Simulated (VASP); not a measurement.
Input of a VASP 6.6.1 run:

INCAR

```
PREC     = Accurate       # precision mode
ENCUT    = 520            # plane-wave cutoff, eV
EDIFF    = 1E-6           # SCF threshold, eV
ISMEAR   = 0              # smearing method
SIGMA    = 0.2            # smearing width, eV
LREAL    = F              # projectors in reciprocal space
LASPH    = T              # aspherical terms in the spheres
NELM     = 60             # most SCF steps
ALGO     = Normal         # electronic algorithm
ISIF     = 2              # what is computed and relaxed
LWAVE    = F              # write WAVECAR
LCHARG   = F              # write CHGCAR
GGA      = PE             # functional
NBANDS   = 53             # bands
```

The input KPOINTS:

```
Automatic mesh
0
Gamma
  4 4 4
```

POSCAR

```
Mo3H
1.0
    4.7669638244      0.0000000000      0.0000000000
    0.0000000000      4.7669638244      0.0000000000
    0.0000000000      0.0000000000      4.7669638244
H Mo
2 6
Direct
    0.0000000000      0.0000000000      0.0000000000
    0.5000000000      0.5000000000      0.5000000000
    0.2500000000      0.0000000000      0.5000000000
    0.5000000000      0.7500000000      0.0000000000
    0.7500000000      0.0000000000      0.5000000000
    0.5000000000      0.2500000000      0.0000000000
    0.0000000000      0.5000000000      0.7500000000
    0.0000000000      0.5000000000      0.2500000000
```

Potentials or basis: VASP PAW PBE potentials, release 64 (H, Mo_sv).

Launch:

```sh
$ cat potpaw_PBE.64/H/POTCAR potpaw_PBE.64/Mo_sv/POTCAR > POTCAR
$ mpirun -np 1 vasp_std > vasp.out
```

(1) Estimate the pressure.

(2) Predict the band gap on the k mesh.

## Answers

(1) 0.7 GPa.

(2) zero (bands 43 and 44 overlap by 0.50 eV).

Time and hardware: the PBE single point behind this (8 atoms in its input) took 22 s on one MPI rank of Intel Xeon 6975P-C (Granite Rapids). The host was shared with other jobs.
